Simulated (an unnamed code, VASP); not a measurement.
**Two plane-wave programs on Sn3Te2O**

File INCAR:

```
ALGO     = Normal         # electronic algorithm
EDIFF    = 1E-6           # SCF threshold, eV
EDIFFG   = -0.04          # ionic threshold
ENCUT    = 600            # plane-wave cutoff, eV
GGA      = PE             # functional
IBRION   = 2              # ionic algorithm
ISIF     = 3              # what is computed and relaxed
ISMEAR   = 0              # smearing method
LASPH    = True           # aspherical terms in the spheres
LCHARG   = False          # write CHGCAR
LREAL    = False          # projectors in reciprocal space
LWAVE    = False          # write WAVECAR
NELM     = 60             # most SCF steps
NSW      = 90             # ionic steps
PREC     = Accurate       # precision mode
SIGMA    = 0.1            # smearing width, eV
```

The input KPOINTS:

```
k-points
0
Gamma
  3 3 3
```

POSCAR

```
Sn3Te2O
1.0
    3.1392018200      1.8124190100      5.2048270300
   -3.1392018200      1.8124190100      5.2048270300
    0.0000000000     -3.6248380300      5.2048270300
Sn Te O
3 2 1
Direct
    0.0000000000      0.5000000000      0.5000000000
    0.5000000000      0.0000000000      0.5000000000
    0.5000000000      0.5000000000      0.0000000000
    0.8774220300      0.8774220300      0.8774220300
    0.1225779700      0.1225779700      0.1225779700
    0.5000000000      0.5000000000      0.5000000000
```

Input for the unnamed code:

```yaml
crystal:
  lattice:
    - [3.13920182, 1.81241901, 5.20482703]
    - [-3.13920182, 1.81241901, 5.20482703]
    - [0.0, -3.62483803, 5.20482703]
  atoms:
    - { symbol: Sn, position: [0.0, 0.5, 0.5] }
    - { symbol: Sn, position: [0.5, 0.0, 0.5] }
    - { symbol: Sn, position: [0.5, 0.5, 0.0] }
    - { symbol: Te, position: [0.87742203, 0.87742203, 0.87742203] }
    - { symbol: Te, position: [0.12257797, 0.12257797, 0.12257797] }
    - { symbol: O, position: [0.5, 0.5, 0.5] }
basis:
  ecutwfc: 420
kpoints:
  mp_grid: { grid: [3, 3, 3] }
hamiltonian:
  xc: pbe
scf:
  occupations: { method: gaussian, width: 0.1 }
  lower_state_search: "off"
output:
  forces: true
  stress: true
  eigenvalues: true
relax:
  adjacent_minimum: "off"
  f_tol: 0.04
  max_steps: 70
  cell: { stress_tol: 0.4 }
```

Change from the starting cell: species swapped into the Li2ZnCu3 type (R-3m, No. 166).

Alike in both runs: task relaxation of cell and atoms; functional PBE; k mesh 3 × 3 × 3; occupations gaussian, width 0.1 eV; no spin polarisation.

```csv
,VASP,unnamed code
version,VASP 6.6.1,unnamed code
potentials or method,"VASP PAW PBE potentials, release 64 (Sn_d, Te, O)","scalar-relativistic, plane waves, PAW"
plane-wave cutoff (eV),600,420
valence electrons in the cell,60,80
```

|  | VASP | unnamed code | unnamed code less VASP |
| --- | --- | --- | --- |
| gap on the k mesh at the Fermi level, each at its own relaxed structure (eV) | none | none | - |
| relaxed volume (Å³/atom) | 25.38 | 25.32 | -0.060 |
| relaxed length of the cell vector where the two differ most in proportion (Å) | 5.490 | 5.487 | -0.0022 |

A gap of «none» marks a metal or a gap that the smearing closes. VASP's potentials hold 60 valence electrons a cell and the unnamed code's 80, so a difference there can come from the potentials and not from the codes.

The k mesh is coarse, so the values compare programs but aren't converged. Spin-orbit coupling is off throughout.

Time and hardware:

|  | unnamed code | VASP |
| --- | --- | --- |
| wall time | 91 s | not given |
| run on | 1 thread | 1 core |
| processor | Intel Xeon at 2.5 GHz (Skylake/Cascade Lake) | Intel Xeon 6975P-C (Granite Rapids) |
| launch command | `dft run input.yaml --threads 1 --pin off --max-ram 2560MiB --backend cpu --events-out ev --progress --plain --runs-dir out` | `mpirun -np 1 vasp_std > vasp.out` |

Each time is that of a single run on a shared host, so it is rough. The unnamed code's time covers its whole relaxation, of 11 steps. The unnamed code was a development build. These times show the scale of the cost.
